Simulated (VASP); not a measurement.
# Mg2Ge (Fm-3m) in VASP: notebook

Runs on Mg2Ge. Level: HSE06. Tasks: single point.

Program: VASP 6.6.1. These are calculated values, not measurements. Logs are shortened: lines on timing, memory, paths and dates and some standing lists are left out, and cuts for length are marked.

### 1 The cell of the first run

The structure is cubic, space group Fm-3m (No. 225). The conventional cell has a = 6.366 Å, b = 6.366 Å, c = 6.366 Å, α = 90.00°, β = 90.00°, γ = 90.00°. Within 3.6 Å of Ge (site symmetry m-3m) lie 8 Mg at 2.76 Å. Within 3.6 Å of Mg (site symmetry -43m) lie 4 Ge at 2.76 Å and 6 Mg at 3.18 Å.

### 2 Single point, HSE06

POSCAR

```
Mg2Ge
1.0
    0.0000000000      3.1831012374      3.1831012374
    3.1831012374      0.0000000000      3.1831012374
    3.1831012374      3.1831012374      0.0000000000
Ge Mg
1 2
Direct
    0.0000000000      0.0000000000      0.0000000000
    0.2500000000      0.2500000000      0.2500000000
    0.7500000000      0.7500000000      0.7500000000
```

INCAR.step1

```
SYSTEM = Mg2Ge
ALGO = Normal ; EDIFF = 1E-5
ENCUT = 520 ; GGA = PE
GGA_COMPAT = .False. ; ISIF = 2
ISMEAR = -1 ; LASPH = .True.
LREAL = .False. ; LWAVE = .True.
NBANDS = 16 ; NELM = 120
PREC = Accurate ; SIGMA = 0.02
```

INCAR.step2

```
SYSTEM = Mg2Ge
ALGO = Normal ; EDIFF = 1E-6
ENCUT = 520 ; GGA = PE
GGA_COMPAT = .False. ; HFSCREEN = 0.2079
ISIF = 2 ; ISMEAR = -1
ISTART = 1 ; LASPH = .True.
LCHARG = .True. ; LELF = .True.
LHFCALC = .True. ; LREAL = .False.
LVHAR = .True. ; LWAVE = .False.
NBANDS = 16 ; NELM = 120
PREC = Accurate ; PRECFOCK = Normal
SIGMA = 0.02
```

KPOINTS

```
k-points
0
Gamma
  6 6 6
  0 0 0
```

Potentials or basis: VASP PAW PBE potentials, release 64 (Ge_d, Mg).

The run is started by

```sh
$ cat potpaw_PBE.64/Ge_d/POTCAR potpaw_PBE.64/Mg/POTCAR > POTCAR
$ cp INCAR.step1 INCAR
$ mpirun -np 1 vasp_std > vasp.out
$ cp INCAR.step2 INCAR
$ mpirun -np 1 vasp_std > vasp.out
```

OUTCAR:

```text
SYSTEM = Mg2Ge
   EDIFF = 1E-6
   ENCUT = 520
   GGA = PE
   HFSCREEN = 0.2079
   ISIF = 2
   ISMEAR = -1
   ISTART = 1
   LASPH = .True.
   LHFCALC = .True.
   LREAL = .False.
   NELM = 120
   PREC = Accurate
   PRECFOCK = Normal

 ion  position               nearest neighbor table
   1  0.000  0.000  0.000-   3 2.76   3 2.76   3 2.76   2 2.76   3 2.76   2 2.76   2 2.76   2 2.76

   2  0.250  0.250  0.250-   1 2.76   1 2.76   1 2.76   1 2.76   3 3.18   3 3.18   3 3.18   3 3.18
                             3 3.18   3 3.18
   3  0.750  0.750  0.750-   1 2.76   1 2.76   1 2.76   1 2.76   2 3.18   2 3.18   2 3.18   2 3.18
                             2 3.18   2 3.18

  LATTYP: Found a face centered cubic cell.
 ALAT       =     6.3662024748

  Lattice vectors:

 A1 = (   0.0000000000,   3.1831012374,   3.1831012374)
 A2 = (   3.1831012374,   0.0000000000,   3.1831012374)
 A3 = (   3.1831012374,   3.1831012374,   0.0000000000)

Analysis of symmetry for initial positions (statically):
=====================================================================
 Subroutine PRICEL returns:
 Original cell was already a primitive cell.

 Routine SETGRP: Setting up the symmetry group for a
 face centered cubic supercell.

 Subroutine GETGRP returns: Found 48 space group operations
 (whereof 48 operations were pure point group operations)
 out of a pool of 48 trial point group operations.

The static configuration has the point symmetry O_h .

Analysis of symmetry for dynamics (positions and initial velocities):
=====================================================================
 Subroutine PRICEL returns:
 Original cell was already a primitive cell.

 Routine SETGRP: Setting up the symmetry group for a
 face centered cubic supercell.

 Subroutine GETGRP returns: Found 48 space group operations
 (whereof 48 operations were pure point group operations)
 out of a pool of 48 trial point group operations.

The dynamic configuration has the point symmetry O_h .

 Subroutine INISYM returns: Found 48 space group operations
 (whereof 48 operations are pure point group operations),
 and found     1 'primitive' translations

----------------------------------------------------------------------------------------

                                     Primitive cell

  volume of cell :      64.5032

  direct lattice vectors                    reciprocal lattice vectors
     0.000000000  3.183101237  3.183101237    -0.157079515  0.157079515  0.157079515
     3.183101237  0.000000000  3.183101237     0.157079515 -0.157079515  0.157079515
     3.183101237  3.183101237  0.000000000     0.157079515  0.157079515 -0.157079515

  length of vectors
     4.501584940  4.501584940  4.501584940     0.272069702  0.272069702  0.272069702

  position of ions in fractional coordinates (direct lattice)
     0.000000000  0.000000000  0.000000000
     0.250000000  0.250000000  0.250000000
     0.750000000  0.750000000  0.750000000

  ion indices of the primitive-cell ions
   primitive index   ion index
                 1           1
                 2           2
                 3           3

----------------------------------------------------------------------------------------

 KPOINTS: k-points

Automatic generation of k-mesh.
 Grid dimensions read from file:
 generate k-points for:    6    6    6

 Generating k-lattice:

  Cartesian coordinates                     Fractional coordinates (reciprocal lattice)
    -0.026179919  0.026179919  0.026179919     0.166666667  0.000000000  0.000000000
     0.026179919 -0.026179919  0.026179919     0.000000000  0.166666667  0.000000000
     0.026179919  0.026179919 -0.026179919     0.000000000  0.000000000  0.166666667

  Length of vectors
     0.045344950  0.045344950  0.045344950

  Shift w.r.t. Gamma in fractional coordinates (k-lattice)
     0.000000000  0.000000000  0.000000000

 Subroutine IBZKPT returns following result:
 ===========================================

 Found     16 irreducible k-points:

 Following reciprocal coordinates:
            Coordinates               Weight
  0.000000  0.000000  0.000000      1.000000
  0.166667  0.000000  0.000000      8.000000
  0.333333  0.000000  0.000000      8.000000
  0.500000  0.000000  0.000000      4.000000
  0.166667  0.166667  0.000000      6.000000
  0.333333  0.166667  0.000000     24.000000
[... 8 lines left out ...]
 -0.333333  0.333333  0.166667     24.000000
 -0.333333  0.500000  0.166667     12.000000
   k-points           NKPTS =     16   k-points in BZ     NKDIM =    216   number of bands    NBANDS=     16
   number of dos      NEDOS =    301   number of ions     NIONS =      3
   total plane-waves  NPLWV =  46656
   dimension x,y,z NGX =    36 NGY =   36 NGZ =   36
   dimension x,y,z NGXF=    72 NGYF=   72 NGZF=   72
   ions per type =               1   2
   NGX,Y,Z   is equivalent  to a cutoff of  13.29, 13.29, 13.29 a.u.
   NGXF,Y,Z  is equivalent  to a cutoff of  26.59, 26.59, 26.59 a.u.
 SYSTEM =  Mg2Ge
   PREC   = accura    normal or accurate (medium, high low for compatibility)
   ISTART =      1    job   : 0-new  1-cont  2-samecut
   ICHARG =      0    charge: 1-file 2-atom 10-const
   ISPIN  =      1    spin polarized calculation?
   LNONCOLLINEAR =      F non collinear calculations
   LSORBIT =      F    spin-orbit coupling
   LASPH  =      T    aspherical Exc in radial PAW
   ENCUT  =  520.0 eV  38.22 Ry    6.18 a.u.   8.37  8.37  8.37*2*pi/ulx,y,z
   NELM   =    120;   NELMIN=  2; NELMDL=  0     # of ELM steps
   EDIFF  = 0.1E-05   stopping-criterion for ELM
   LREAL  =      F    real-space projection
   EDIFFG = 0.1E-04   stopping-criterion for IOM
   NSW    =      0    number of steps for IOM
   IBRION =     -1    ionic relax: 0-MD 1-quasi-New 2-CG
   NFREE  =      0    steps in history (QN), initial steepest desc. (CG)
   ISIF   =      2    stress and relaxation
   ISYM   =      3    0-nonsym 1-usesym 2-fastsym
   POTIM  = 0.5000    time-step for ionic-motion
   TEBEG  =    0.0;   TEEND  =   0.0 temperature during run
   PSTRESS=    0.0 pullay stress
   NELECT =      18.0000    total number of electrons
   NUPDOWN=      -1.0000    fix difference up-down
   EMIN   =  10.00;   EMAX   =-10.00  energy-range for DOS
   EFERMI =   0.00;   METHOD = LEGACY
   ISMEAR =    -1;   SIGMA  =   0.02  broadening in eV -4-tet -1-fermi 0-gaus
   EFERMI_NEDOS =   21; number of points for ismear=-14 and -15
   IALGO  =     38    algorithm
   IMIX   =      1    mixing-type and parameters
     AMIX     =   0.40;   BMIX     =  1.00
     AMIX_MAG =   1.60;   BMIX_MAG =  1.00
  volume/ion in A,a.u.               =      21.50       145.10
  Fermi-wavevector in a.u.,A,eV,Ry     =   1.069806  2.021641 15.571675  1.144486
  Thomas-Fermi vector in A             =   2.205497
   LORBIT       =      0    0 simple, 1 ext, 2 COOP (PROOUT), +10 PAW based schemes
   GGA     = PE    functional components
   LHFCALC =     T    Hartree Fock is set to
   PRECFOCK=normal    Normal, Fast or Accurate (Low or Medium for compatibility)
   ENCUT4O =  -1.0   cutoff for four orbital integrals eV
   NKREDX  =     1    reduce k-point grid by
   NKREDY  =     1    reduce k-point grid by
   NKREDZ  =     1    reduce k-point grid by
   AEXX    =    0.2500 exact exchange contribution
   HFSCREEN=    0.2079 screening length (either q_TF or 0.3 A-1)
   HFSCREENC=   0.2079 screening length for correlation (either q_TF or 0.3 A-1)
   ENCUTFOCK=  -1.0 apply spherical cutoff to Coloumb kernel
   IVDW    =     0    specifies the selected vdW correction
   LEPSILON=     F    determine dielectric tensor
   LRPA    =     F    only Hartree local field effects (RPA)
 non-spin polarized calculation
  energy-cutoff  :      520.00
  volume of cell :       64.50
 maximum number of plane-waves:      1807
 NGX is ok and might be reduce to    36

 number of electron      18.0000007 magnetization

 Free energy of the ion-electron system (eV)
  ---------------------------------------------------
  ext. energy  EPLUGINS =         0.00000000
  ---------------------------------------------------
  free energy    TOTEN  =        -9.34161116 eV

  energy without entropy =       -9.34161111  energy(sigma->0) =       -9.34161114

 E-fermi :   3.5733     XC(G=0):  -7.5887

 val. band max:        3.3185700066   @ k =   0.0000   0.0000   0.0000
 cond. band min:       3.8280708735   @ k =   0.5000   0.5000   0.0000
 fundamental gap:      0.5095008668
 Fermi energy:         3.5733236807

 k-point     1 :       0.0000    0.0000    0.0000
  band No.  band energies     occupation
      1     -23.4568      2.00000
      2     -23.4568      2.00000
      3     -23.4568      2.00000
      4     -23.4426      2.00000
      5     -23.4426      2.00000
      6      -7.5606      2.00000
[... 8 lines left out ...]
     15      10.1794      0.00000
     16      10.4567      0.00000

 k-point     2 :       0.1667    0.0000    0.0000
  band No.  band energies     occupation
      1     -23.4567      2.00000
      2     -23.4565      2.00000
      3     -23.4565      2.00000
      4     -23.4425      2.00000
      5     -23.4425      2.00000
      6      -7.2994      2.00000
[... 8 lines left out ...]
     15       9.1527      0.00000
     16      10.4365      0.00000

 k-point     3 :       0.3333    0.0000    0.0000
  band No.  band energies     occupation
      1     -23.4566      2.00000
      2     -23.4560      2.00000
      3     -23.4560      2.00000
      4     -23.4424      2.00000
      5     -23.4424      2.00000
      6      -6.6221      2.00000
[... 8 lines left out ...]
     15      10.1515      0.00000
     16      10.7116      0.00000
[... 210 lines left out ...]
 k-point    15 :      -0.3333    0.3333    0.1667
  band No.  band energies     occupation
      1     -23.4563      2.00000
      2     -23.4561      2.00000
      3     -23.4550      2.00000
      4     -23.4426      2.00000
      5     -23.4420      2.00000
      6      -5.7179      2.00000
[... 8 lines left out ...]
     15      12.3658      0.00000
     16      13.7253      0.00000

 k-point    16 :      -0.3333    0.5000    0.1667
  band No.  band energies     occupation
      1     -23.4570      2.00000
      2     -23.4555      2.00000
      3     -23.4547      2.00000
      4     -23.4429      2.00000
      5     -23.4417      2.00000
      6      -5.5571      2.00000
[... 8 lines left out ...]
     15      13.1073      0.00000
     16      13.8305      0.00000

------------------------ aborting loop because EDIFF is reached ----------------------------------------

  FORCE on cell =-STRESS in cart. coord.  units (eV):
  Direction    XX          YY          ZZ          XY          YZ          ZX
  --------------------------------------------------------------------------------------
  -------------------------------------------------------------------------------------
  Total        0.1029299      0.1029299      0.1029299     -0.0000000      0.0000000     -0.0000000
  in kB        2.5566479      2.5566479      2.5566479     -0.0000000      0.0000000     -0.0000000
  external PRESSURE =       2.5566479 kB  Pullay stress =       0.0000000 kB

 VOLUME and BASIS-vectors are now :
 -----------------------------------------------------------------------------
  energy-cutoff  :      520.00
  volume of cell :       64.50
      direct lattice vectors                 reciprocal lattice vectors
     0.000000000  3.183101237  3.183101237    -0.157079515  0.157079515  0.157079515
     3.183101237  0.000000000  3.183101237     0.157079515 -0.157079515  0.157079515
     3.183101237  3.183101237  0.000000000     0.157079515  0.157079515 -0.157079515

 POSITION                                       TOTAL-FORCE (eV/Angst)
 -----------------------------------------------------------------------------------
      0.00000      0.00000      0.00000        -0.000000     -0.000000     -0.000000
      1.59155      1.59155      1.59155         0.000000      0.000000      0.000000
      4.77465      4.77465      4.77465        -0.000000     -0.000000     -0.000000
 -----------------------------------------------------------------------------------
    total drift:                                0.000001      0.000002      0.000002

  FREE ENERGIE OF THE ION-ELECTRON SYSTEM (eV)
  ---------------------------------------------------
  free  energy   TOTEN  =        -9.3416111577 eV

  energy  without entropy=       -9.3416111128  energy(sigma->0) =       -9.34161114
```

Wall time 72 min (1 thread of Intel Xeon Platinum 8488C (Sapphire Rapids), shared host); peak memory 0.34 GiB.

What came out:

```
Free energy            : -9.3416 eV
Pressure               : 0.3 GPa
Band gap on the k mesh : 0.51 eV (least direct gap 1.74 eV)
```

Caveat: the structure was generated, so it needn't be the stable form of Mg2Ge; the PAW data sets were made with another functional, which shifts forces and pressure a little. A k mesh can miss the band edges.

### 3 Single point, HSE06 (strain +4.0%)

POSCAR

```
Mg2Ge
1.0
    0.0000000000      3.3104252869      3.3104252869
    3.3104252869      0.0000000000      3.3104252869
    3.3104252869      3.3104252869      0.0000000000
Ge Mg
1 2
Direct
    0.0000000000      0.0000000000      0.0000000000
    0.2500000000      0.2500000000      0.2500000000
    0.7500000000      0.7500000000      0.7500000000
```

INCAR.step1

```
  ALGO = Normal
  EDIFF = 1E-5
  ENCUT = 520
  GGA = PE
  GGA_COMPAT = F
  ISIF = 2
  ISMEAR = 0
  LASPH = T
  LCHARG = F
  LREAL = F
  LWAVE = T
  NBANDS = 16
  NELM = 120
  PREC = Accurate
  SIGMA = 0.01
```

INCAR.step2

```
  ALGO = Normal
  EDIFF = 1E-6
  ENCUT = 520
  GGA = PE
  GGA_COMPAT = F
  HFSCREEN = 0.2079
  ISIF = 2
  ISMEAR = 0
  ISTART = 1
  LASPH = T
  LCHARG = F
  LHFCALC = T
  LREAL = F
  LWAVE = F
  NBANDS = 16
  NELM = 120
  PREC = Accurate
  PRECFOCK = Normal
  SIGMA = 0.01
```

KPOINTS

```
k-points
0
Gamma
  6 6 6
```

Potentials or basis: VASP PAW PBE potentials, release 64 (Ge_d, Mg).

The run is started by

```sh
$ cat potpaw_PBE.64/Ge_d/POTCAR potpaw_PBE.64/Mg/POTCAR > POTCAR
$ cp INCAR.step1 INCAR
$ mpirun -np 1 vasp_std > vasp.out
$ cp INCAR.step2 INCAR
$ mpirun -np 1 vasp_std > vasp.out
```

Run time: 1.5 h. Hardware: 1 thread of Oxide Virtual Turin-like, shared host; peak memory 0.32 GiB.

The run converged. Its results:

- Free energy: -9.2088 eV
- Pressure: -4.9 GPa
- Band gap on the k mesh: 0.58 eV (least direct gap 1.01 eV)

Levels at points of the mesh, in eV from the valence-band top:
| k point | band 7 | band 8 | band 9 | band 10 | band 11 | band 12 |
| --- | --- | --- | --- | --- | --- | --- |
| (0.00, 0.00, 0.00) | 0.00 | 0.00 | 0.00 | 1.01 | 3.11 | 3.11 |
| (0.50, 0.00, 0.00) | -5.02 | -0.77 | -0.77 | 1.05 | 3.15 | 3.15 |
| (0.50, 0.50, 0.00) | -4.74 | -2.07 | -2.07 | 0.58 | 0.70 | 8.18 |

Caveat: the cell differs from its parent crystal (strain +4.0%); the cell stands under tension; the structure was generated, so it needn't be the stable form of Mg2Ge; the PAW data sets were made with another functional, which shifts forces and pressure a little.
